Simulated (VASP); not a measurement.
Si2Ni (fluorite type):

```
Ni Si
1.0
     0.00000    2.65868    2.65868
     2.65868    0.00000    2.65868
     2.65868    2.65868    0.00000
Ni Si
1 2
Cartesian
  0.0000 0.0000 0.0000
  1.3293 1.3293 1.3293
  3.9880 3.9880 3.9880
```

```yaml
Program: VASP 6.6.1
Task: relaxation of cell and atoms
Functional: PBE
Potentials_or_basis: VASP PAW PBE potentials, release 64 (Ni, Si)
Cutoff: 600 eV
k_mesh: 11 × 11 × 11
Occupations: fermi-dirac, width 0.1 eV
Spin: no spin polarisation
```

At the start: pressure 12.1 GPa; volume 12.53 Å³/atom.

Question: Where does the relaxation end?

Answer: Over 11 steps the energy falls by 32.5 meV/atom and the volume is 13.44 Å³/atom (+7.3 %); space group Fm-3m (No. 225, to 0.1 Å) before and after.

The path:
```tsv
step	energy change (eV)	largest force (eV/Å)	pressure (GPa)	volume (Å³)
1	0.0000	0.0000	12.05	37.59
2	-0.0311	0.0000	-7.66	42.95
3	-0.0974	0.0000	-0.09	40.37
4	-0.0974	0.0000	0.15	40.32
5	-0.0974	0.0000	0.14	40.32
6	-0.0974	0.0000	0.15	40.32
7	-0.0974	0.0000	0.11	40.32
8	-0.0974	0.0000	0.11	40.32
9	-0.0974	0.0000	0.10	40.32
10	-0.0974	0.0000	0.07	40.32
11	-0.0974	0.0000	0.00	40.32
```

Final structure:
```xyz
3
Lattice="0.0000 2.7216 2.7216 2.7216 0.0000 2.7216 2.7216 2.7216 0.0000" Properties=species:S:1:pos:R:3 pbc="T T T"
Ni    0.0000    2.7216    2.7216
Si    1.3608    1.3608    1.3608
Si    4.0824    4.0824    4.0824
```

Run time: the PBE cell relaxation behind this (3 atoms in its input) took 2.5 min of wall time on one MPI rank of Intel Xeon Platinum 8375C (Ice Lake). Launch command: `mpirun -np 1 vasp_std > vasp.out`. The host was shared with other jobs, which can slow a run.
